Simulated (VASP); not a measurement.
**Fe: elastic constants with PBE**

Fe:

```
Fe
1.0
    -1.44300    1.44300    1.44300
     1.44300   -1.44300    1.44300
     1.44300    1.44300   -1.44300
Fe
1
Cartesian
  0.0000 0.0000 0.0000
```

| Quantity | Value |
| --- | --- |
| Program | VASP 6.6.1 |
| Task | elastic constants |
| Functional | PBE |
| Potentials or basis | VASP PAW PBE potentials, release 64 (Fe) |
| Cutoff | 600 eV |
| k mesh | 10 × 10 × 10 |
| Occupations | fermi-dirac, width 0.05 eV |
| Spin | collinear spin, ferromagnetic start |
| Starting moments | [3.0] μB |
| Dipole correction | no |
| Ions in elastic constants | relaxed |
| Further INCAR settings | ALGO = Fast; EDIFF = 1e-08; IBRION = 6; POTIM = 0.015; NSW = 1; ISIF = 3 |

```
Net moment                                            : 2.19 μB per cell
Site moments                                          : Fe +2.20 μB
Valence electrons inside the program's atomic spheres : Fe 7.16
Elastic constants C11, C12, C44                       : 196, 87, 60 GPa
Voigt bulk modulus                                    : 123 GPa
```

Elastic tensor in Voigt notation (GPa, in the Cartesian axes of the cell as first typed):
```
196  87  87   0   0   0
 87 196  87   0   0   0
 87  87 196   0   0   0
  0   0   0  60   0   0
  0   0   0   0  60   0
  0   0   0   0   0  60
```

Clamped-ion elastic tensor (GPa):
```
196  87  87   0   0   0
 87 196  87   0   0   0
 87  87 196   0   0   0
  0   0   0  60   0   0
  0   0   0   0  60   0
  0   0   0   0   0  60
```

Run time: 9.3 min on 1 thread of Intel(R) Xeon(R) Platinum 8488C (Sapphire Rapids) (shared host), peak memory 0.26 GiB.

Pressure term: the cell is under a tension of 11.1 GPa (a pressure of −11.1 GPa), the mean of the first three numbers on OUTCAR's first "in kB" line. With IBRION = 6, VASP's tables follow a convention in which the nine constants of the upper-left block (C11, C12, …, C33) lack the cell's pressure, while stability, moduli and sound speeds follow from the slopes of stress against strain, which include it. So 11.1 GPa was taken from those nine, and the others, such as C44, are unchanged. That makes C11 196 GPa in place of 207, and the Voigt bulk modulus 123 GPa in place of 135.

Caveat: the cell is under stress, which shifts elastic constants.
